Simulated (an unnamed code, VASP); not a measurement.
MgSe in VASP and in the unnamed code

Contents of INCAR:

```
SYSTEM = MgSe
  PREC = Accurate
  ENCUT = 600
  EDIFF = 1E-6
  ISMEAR = 0
  SIGMA = 0.1
  LREAL = .False.
  LASPH = .True.
  NELM = 120
  ALGO = Normal
  ISIF = 2
  LWAVE = .False.
  LCHARG = .False.
  GGA = PE
  NBANDS = 11
  GGA_COMPAT = .False.
```

The input KPOINTS:

```
regular mesh
0
Gamma
  6 6 6
  0 0 0
```

Contents of POSCAR:

```
MgSe
1.0
    0.0000000000      3.0608196791      3.0608196791
    3.0608196791      0.0000000000      3.0608196791
    3.0608196791      3.0608196791      0.0000000000
Mg Se
1 1
Direct
    0.0000000000      0.0000000000      0.0000000000
    0.7500000000      0.7500000000      0.7500000000
```

Input for the unnamed code:

```yaml
crystal:
  lattice:
    - [0.0, 3.0608196791, 3.0608196791]
    - [3.0608196791, 0.0, 3.0608196791]
    - [3.0608196791, 3.0608196791, 0.0]
  atoms:
    - { symbol: Mg, position: [0.0, 0.0, 0.0] }
    - { symbol: Se, position: [0.75, 0.75, 0.75] }
basis:
  ecutwfc: 420
kpoints:
  mp_grid: { grid: [6, 6, 6] }
hamiltonian:
  xc: pbe
scf:
  occupations: { method: gaussian, width: 0.1 }
output:
  forces: true
  stress: true
  eigenvalues: true
```

Alike in both runs: task single point; functional PBE; k mesh 6 × 6 × 6; occupations gaussian, width 0.1 eV; no spin polarisation.

|  | VASP | unnamed code |
| --- | --- | --- |
| version | VASP 6.6.1 | unnamed code |
| potentials or method | VASP PAW PBE potentials, release 64 (Mg, Se), cutoff 600 eV | scalar-relativistic, plane waves, PAW |
| valence electrons in the cell | 8 | 26 |

```tsv
	VASP	unnamed code	unnamed code less VASP
gap on the k mesh at the Fermi level (eV)	2.28	2.29	+0.009
least direct gap on the mesh (eV)	2.28	2.29	+0.009
pressure (GPa)	-2.5	-2.5	+0.05
```

With one functional, cell and mesh, what is left measures potentials, basis and numerics. VASP's potentials hold 8 valence electrons a cell and the unnamed code's 26, so a difference there can come from the potentials and not from the codes.

Cost of the runs:

|  | VASP | unnamed code |
| --- | --- | --- |
| wall time | not given | 3.4 s |
| run on | 1 core | 1 thread |
| processor | Intel Xeon 6975P-C (Granite Rapids) | not recorded |
| launch command | `mpirun -np 1 vasp_std > vasp.out` | `dft run input.yaml --threads 1 --pin off --max-ram 1331MiB --backend cpu --events-out ev --progress --plain --runs-dir out` |

Each run was timed once on a host shared with other jobs, which can slow it. A time includes anything else that the run computed. The unnamed code was a development build. These times show the scale of the cost.
